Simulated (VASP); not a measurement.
# LaAsRuO (P4/nmm) in VASP: relaxation of cell and atoms with PBEsol

Aim: the relaxation of cell and atoms of LaAsRuO with PBEsol.

Everything below comes from runs of VASP 6.6.1. Logs are shortened: lines on timing, memory, paths and dates and some standing lists are left out, and cuts for length are marked.

### 1 The cell of the first run

The structure is tetragonal, space group P4/nmm (No. 129). Conventional cell: a = 4.141 Å, b = 4.141 Å, c = 8.588 Å, α = 90.00°, β = 90.00°, γ = 90.00°. La (site symmetry 4mm) has 4 O at 2.39 Å within 3.2 Å. As (site symmetry 4mm) has 4 Ru at 2.44 Å within 3.2 Å. Within 3.2 Å of Ru (site symmetry -4m2) lie 4 As at 2.44 Å and 4 Ru at 2.93 Å. Within 3.2 Å of O (site symmetry -4m2) lie 4 La at 2.39 Å and 4 O at 2.93 Å.

### 2 Relaxation of cell and atoms, PBEsol

The input, INCAR:

```
SYSTEM = LaAsRuO
  PREC = Accurate
  ENCUT = 600
  EDIFF = 1E-6
  ISMEAR = 0
  SIGMA = 0.1
  LREAL = .False.
  LASPH = .True.
  NELM = 60
  ALGO = Normal
  ISIF = 3
  LWAVE = .False.
  LCHARG = .False.
  GGA = PS
  IBRION = 2
  NSW = 70
  EDIFFG = -0.005
```

The input, KPOINTS:

```
regular mesh
0
Gamma
  8 8 4
  0 0 0
```

The input, POSCAR:

```
LaAsRuO
1.0
    4.1414199425      0.0000000000      0.0000000000
    0.0000000000      4.1414199425      0.0000000000
    0.0000000000      0.0000000000      8.5881253615
La As Ru O
2 2 2 2
Direct
    0.5000000000      0.0000000000      0.1394829490
    0.0000000000      0.5000000000      0.8605170510
    0.5000000000      0.0000000000      0.6508561182
    0.0000000000      0.5000000000      0.3491438818
    0.0000000000      0.0000000000      0.5000000000
    0.5000000000      0.5000000000      0.5000000000
    0.0000000000      0.0000000000      0.0000000000
    0.5000000000      0.5000000000      0.0000000000
```

Potentials or basis: VASP PAW PBE potentials, release 64 (La, As, Ru_pv, O).

The run is started by

```console
$ cat potpaw_PBE.64/La/POTCAR potpaw_PBE.64/As/POTCAR potpaw_PBE.64/Ru_pv/POTCAR potpaw_PBE.64/O/POTCAR > POTCAR
$ mpirun -np 1 vasp_std > vasp.out
```

OUTCAR:

```text
SYSTEM = LaAsRuO
   PREC = Accurate
   ENCUT = 600
   EDIFF = 1E-6
   ISMEAR = 0
   LREAL = .False.
   LASPH = .True.
   NELM = 60
   ISIF = 3
   GGA = PS
   IBRION = 2
   NSW = 70
   EDIFFG = -0.005

 ion  position               nearest neighbor table
   1  0.500  0.000  0.139-   7 2.39   8 2.39   8 2.39   7 2.39
   2  0.000  0.500  0.861-   7 2.39   8 2.39   7 2.39   8 2.39
   3  0.500  0.000  0.651-   5 2.44   6 2.44   6 2.44   5 2.44
   4  0.000  0.500  0.349-   5 2.44   6 2.44   5 2.44   6 2.44
   5  0.000  0.000  0.500-   3 2.44   4 2.44   4 2.44   3 2.44   6 2.93   6 2.93   6 2.93   6 2.93

   6  0.500  0.500  0.500-   3 2.44   4 2.44   3 2.44   4 2.44   5 2.93   5 2.93   5 2.93   5 2.93

   7  0.000  0.000  0.000-   1 2.39   2 2.39   2 2.39   1 2.39
   8  0.500  0.500  0.000-   1 2.39   2 2.39   1 2.39   2 2.39

  LATTYP: Found a simple tetragonal cell.
 ALAT       =     4.1414199425
 C/A-ratio  =     2.0737151703

  Lattice vectors:

 A1 = (   4.1414199425,   0.0000000000,   0.0000000000)
 A2 = (   0.0000000000,   4.1414199425,   0.0000000000)
 A3 = (   0.0000000000,   0.0000000000,   8.5881253615)

Analysis of symmetry for initial positions (statically):
=====================================================================
 Subroutine PRICEL returns:
 Original cell was already a primitive cell.

 Routine SETGRP: Setting up the symmetry group for a
 simple tetragonal supercell.

 Subroutine GETGRP returns: Found 16 space group operations
 (whereof  8 operations were pure point group operations)
 out of a pool of 16 trial point group operations.

The static configuration has the point symmetry D_2d.
 The point group associated with its full space group is D_4h.

Analysis of symmetry for dynamics (positions and initial velocities):
=====================================================================
 Subroutine PRICEL returns:
 Original cell was already a primitive cell.

 Routine SETGRP: Setting up the symmetry group for a
 simple tetragonal supercell.

 Subroutine GETGRP returns: Found 16 space group operations
 (whereof  8 operations were pure point group operations)
 out of a pool of 16 trial point group operations.

The dynamic configuration has the point symmetry D_2d.
 The point group associated with its full space group is D_4h.

 Subroutine INISYM returns: Found 16 space group operations
 (whereof  8 operations are pure point group operations),
 and found     1 'primitive' translations

----------------------------------------------------------------------------------------

                                     Primitive cell

  volume of cell :     147.2980

  direct lattice vectors                    reciprocal lattice vectors
     4.141419942  0.000000000  0.000000000     0.241463076  0.000000000  0.000000000
     0.000000000  4.141419942  0.000000000     0.000000000  0.241463076  0.000000000
     0.000000000  0.000000000  8.588125361     0.000000000  0.000000000  0.116439847

  length of vectors
     4.141419942  4.141419942  8.588125361     0.241463076  0.241463076  0.116439847

  position of ions in fractional coordinates (direct lattice)
     0.500000000  0.000000000  0.139482949
     0.000000000  0.500000000  0.860517051
     0.500000000  0.000000000  0.650856118
     0.000000000  0.500000000  0.349143882
     0.000000000  0.000000000  0.500000000
     0.500000000  0.500000000  0.500000000
     0.000000000  0.000000000  0.000000000
     0.500000000  0.500000000  0.000000000

  ion indices of the primitive-cell ions
   primitive index   ion index
                 1           1
                 2           2
                 3           3
                 4           4
                 5           5
                 6           6
                 7           7
                 8           8

----------------------------------------------------------------------------------------

 KPOINTS: regular mesh

Automatic generation of k-mesh.
 Grid dimensions read from file:
 generate k-points for:    8    8    4

 Generating k-lattice:

  Cartesian coordinates                     Fractional coordinates (reciprocal lattice)
     0.030182885  0.000000000  0.000000000     0.125000000  0.000000000  0.000000000
     0.000000000  0.030182885  0.000000000     0.000000000  0.125000000  0.000000000
     0.000000000  0.000000000  0.029109962     0.000000000  0.000000000  0.250000000

  Length of vectors
     0.030182885  0.030182885  0.029109962

  Shift w.r.t. Gamma in fractional coordinates (k-lattice)
     0.000000000  0.000000000  0.000000000

 Subroutine IBZKPT returns following result:
 ===========================================

 Found     45 irreducible k-points:

 Following reciprocal coordinates:
            Coordinates               Weight
  0.000000  0.000000  0.000000      1.000000
  0.125000  0.000000  0.000000      4.000000
  0.250000  0.000000  0.000000      4.000000
  0.375000  0.000000  0.000000      4.000000
  0.500000  0.000000  0.000000      2.000000
  0.125000  0.125000  0.000000      4.000000
[... 16 lines left out ...]
  0.375000  0.125000  0.250000     16.000000
  0.500000  0.125000  0.250000      8.000000
 [... further k-points ...]
   k-points           NKPTS =     45   k-points in BZ     NKDIM =     45   number of bands    NBANDS=     43
   number of dos      NEDOS =    301   number of ions     NIONS =      8
   total plane-waves  NPLWV =  90720
   dimension x,y,z NGX =    36 NGY =   36 NGZ =   70
   dimension x,y,z NGXF=    72 NGYF=   72 NGZF=  140
   ions per type =               2   2   2   2
   NGX,Y,Z   is equivalent  to a cutoff of  14.45, 14.45, 13.55 a.u.
   NGXF,Y,Z  is equivalent  to a cutoff of  28.90, 28.90, 27.10 a.u.
 SYSTEM =  LaAsRuO
   PREC   = accura    normal or accurate (medium, high low for compatibility)
   ISTART =      0    job   : 0-new  1-cont  2-samecut
   ICHARG =      2    charge: 1-file 2-atom 10-const
   ISPIN  =      1    spin polarized calculation?
   LNONCOLLINEAR =      F non collinear calculations
   LSORBIT =      F    spin-orbit coupling
   LASPH  =      T    aspherical Exc in radial PAW
   ENCUT  =  600.0 eV  44.10 Ry    6.64 a.u.   8.27  8.27 17.15*2*pi/ulx,y,z
   NELM   =     60;   NELMIN=  2; NELMDL= -5     # of ELM steps
   EDIFF  = 0.1E-05   stopping-criterion for ELM
   LREAL  =      F    real-space projection
   EDIFFG = -.5E-02   stopping-criterion for IOM
   NSW    =     70    number of steps for IOM
   IBRION =      2    ionic relax: 0-MD 1-quasi-New 2-CG
   NFREE  =      1    steps in history (QN), initial steepest desc. (CG)
   ISIF   =      3    stress and relaxation
   ISYM   =      2    0-nonsym 1-usesym 2-fastsym
   POTIM  = 0.5000    time-step for ionic-motion
   TEBEG  =    0.0;   TEEND  =   0.0 temperature during run
   PSTRESS=    0.0 pullay stress
   NELECT =      72.0000    total number of electrons
   NUPDOWN=      -1.0000    fix difference up-down
   EMIN   =  10.00;   EMAX   =-10.00  energy-range for DOS
   EFERMI =   0.00;   METHOD = LEGACY
   ISMEAR =     0;   SIGMA  =   0.10  broadening in eV -4-tet -1-fermi 0-gaus
   EFERMI_NEDOS =   21; number of points for ismear=-14 and -15
   IALGO  =     38    algorithm
   IMIX   =      4    mixing-type and parameters
     AMIX     =   0.40;   BMIX     =  1.00
     AMIX_MAG =   1.60;   BMIX_MAG =  1.00
  volume/ion in A,a.u.               =      18.41       124.25
  Fermi-wavevector in a.u.,A,eV,Ry     =   1.289595  2.436981 22.627242  1.663055
  Thomas-Fermi vector in A             =   2.421478
   LORBIT       =      0    0 simple, 1 ext, 2 COOP (PROOUT), +10 PAW based schemes
   GGA     = PS    functional components
   LHFCALC =     F    Hartree Fock is set to
   AEXX    =    0.0000 exact exchange contribution
   IVDW    =     0    specifies the selected vdW correction
   LEPSILON=     F    determine dielectric tensor
   LRPA    =     F    only Hartree local field effects (RPA)
 conjugate gradient relaxation of ions
 non-spin polarized calculation
 Gauss-broadening in eV      SIGMA  =   0.10
  energy-cutoff  :      600.00
  volume of cell :      147.30
 maximum number of plane-waves:      4962
 NGX is ok and might be reduce to    36
   NGX = 17   NGY = 17   NGZ = 35

--------------------------------------- Ionic step        1  -------------------------------------------

 number of electron      72.0000002 magnetization

 Free energy of the ion-electron system (eV)
  ---------------------------------------------------
  ext. energy  EPLUGINS =         0.00000000
  ---------------------------------------------------
  free energy    TOTEN  =       -67.03532219 eV

  energy without entropy =      -67.02361106  energy(sigma->0) =      -67.02946662

------------------------ aborting loop because EDIFF is reached ----------------------------------------

  FORCE on cell =-STRESS in cart. coord.  units (eV):
  Direction    XX          YY          ZZ          XY          YZ          ZX
  --------------------------------------------------------------------------------------
  -------------------------------------------------------------------------------------
  Total       -4.9594689     -4.9594689     -4.0461658      0.0000000      0.0000000      0.0000000
  in kB      -53.9447072    -53.9447072    -44.0106056      0.0000000      0.0000000      0.0000000
  external PRESSURE =     -50.6333400 kB  Pullay stress =       0.0000000 kB
[... 107 lines left out ...]
  FREE ENERGIE OF THE ION-ELECTRON SYSTEM (eV)
  ---------------------------------------------------
  free  energy   TOTEN  =       -67.1168205002 eV

  energy  without entropy=      -67.1052118517  energy(sigma->0) =      -67.11101618

[... ionic steps 4 to 8 ...]

--------------------------------------- Ionic step        9  -------------------------------------------

 number of electron      71.9999998 magnetization

------------------------ aborting loop because EDIFF is reached ----------------------------------------
[... 79 lines left out ...]
--------------------------------------- Ionic step       11  -------------------------------------------

 number of electron      71.9999999 magnetization

 Free energy of the ion-electron system (eV)
  ---------------------------------------------------
  ext. energy  EPLUGINS =         0.00000000
  ---------------------------------------------------
  free energy    TOTEN  =       -67.12908604 eV

  energy without entropy =      -67.11755726  energy(sigma->0) =      -67.12332165

 E-fermi :   8.3362     XC(G=0): -11.3163

 val. band max:        8.3049602457   @ k =   0.5000   0.3750   0.0000
 cond. band min:       8.3876664626   @ k =   0.3750   0.3750   0.5000
 fundamental gap:      0.0827062169
 Fermi energy:         8.3361907021

 k-point     1 :       0.0000    0.0000    0.0000
  band No.  band energies     occupation
      1     -33.9922      2.00000
      2     -33.9922      2.00000
      3     -33.7356      2.00000
      4     -33.7356      2.00000
      5     -33.6971      2.00000
      6     -33.6282      2.00000
[... 1093 lines left out ...]
     42      11.2979      0.00000
     43      11.4864      0.00000

 [... further k-points ...]

------------------------ aborting loop because EDIFF is reached ----------------------------------------

  FORCE on cell =-STRESS in cart. coord.  units (eV):
  Direction    XX          YY          ZZ          XY          YZ          ZX
  --------------------------------------------------------------------------------------
  -------------------------------------------------------------------------------------
  Total        0.0167799      0.0167799     -0.0263341      0.0000000     -0.0000000      0.0000000
  in kB        0.1907344      0.1907344     -0.2993359      0.0000000     -0.0000000      0.0000000
  external PRESSURE =       0.0273776 kB  Pullay stress =       0.0000000 kB
[... 23 lines left out ...]
  FREE ENERGIE OF THE ION-ELECTRON SYSTEM (eV)
  ---------------------------------------------------
  free  energy   TOTEN  =       -67.1290860396 eV

  energy  without entropy=      -67.1175572607  energy(sigma->0) =      -67.12332165

 reached required accuracy - stopping structural energy minimisation
```

Wall time 1.9 h (1 thread of Intel Xeon 8259CL, shared host); peak memory 0.57 GiB.

What came out:

* Free energy: -67.1291 eV
* Relaxed volume: 17.62 Å³/atom
* Relaxed cell: a = 4.088 Å, b = 4.088 Å, c = 8.433 Å, α = 90.00°, β = 90.00°, γ = 90.00°
* Space group after relaxing (to 0.1 Å): P4/nmm (No. 129)
* Energy gained by relaxing: 11.7 meV/atom
* Ionic steps: 11
* Pressure after relaxing: 0.0 GPa
* Largest force after relaxing: 0.004 eV/Å
* Band gap on the k mesh: zero (bands 36 and 37 overlap by 0.74 eV)

Forces on the atoms (eV/Å):
```
La   0.000  0.000  0.004
La   0.000  0.000 -0.004
As   0.000  0.000 -0.003
As   0.000  0.000  0.003
Ru   0.000  0.000  0.000
Ru   0.000  0.000  0.000
O    0.000  0.000  0.000
O    0.000  0.000  0.000
```

Step by step:
| step | energy change (eV) | largest force (eV/Å) | pressure (GPa) | volume (Å³) |
| --- | --- | --- | --- | --- |
| 1 | 0.0000 | 0.2539 | -5.06 | 147.30 |
| 2 | 0.1337 | 1.2137 | 9.19 | 135.24 |
| 3 | -0.0815 | 0.2580 | -0.24 | 142.54 |
| 4 | -0.0815 | 0.2682 | -0.14 | 142.44 |
| 5 | -0.0897 | 0.1643 | -0.07 | 141.80 |
| 6 | -0.0930 | 0.0657 | 0.03 | 141.05 |
| 7 | -0.0936 | 0.0226 | -0.08 | 141.06 |
| 8 | -0.0937 | 0.0231 | -0.11 | 141.07 |
| 9 | -0.0936 | 0.0367 | 0.22 | 140.77 |
| 10 | -0.0937 | 0.0113 | 0.03 | 140.94 |
| 11 | -0.0938 | 0.0040 | 0.00 | 140.95 |

Final structure:
```
La As Ru O
1.0
     4.08826    0.00000    0.00000
     0.00000    4.08826    0.00000
     0.00000    0.00000    8.43321
La As Ru O
2 2 2 2
Direct
  0.50000 0.00000 0.14086
  0.00000 0.50000 0.85914
  0.50000 0.00000 0.65358
  0.00000 0.50000 0.34642
  0.00000 0.00000 0.50000
  0.50000 0.50000 0.50000
  0.00000 0.00000 0.00000
  0.50000 0.50000 0.00000
```

Caveat: the PAW data sets were made with another functional, which shifts forces and pressure a little; spin-orbit coupling is left out, which moves the levels of the heavy elements.

The gap in the log of VASP goes by the Fermi energy; the results here count the filled bands.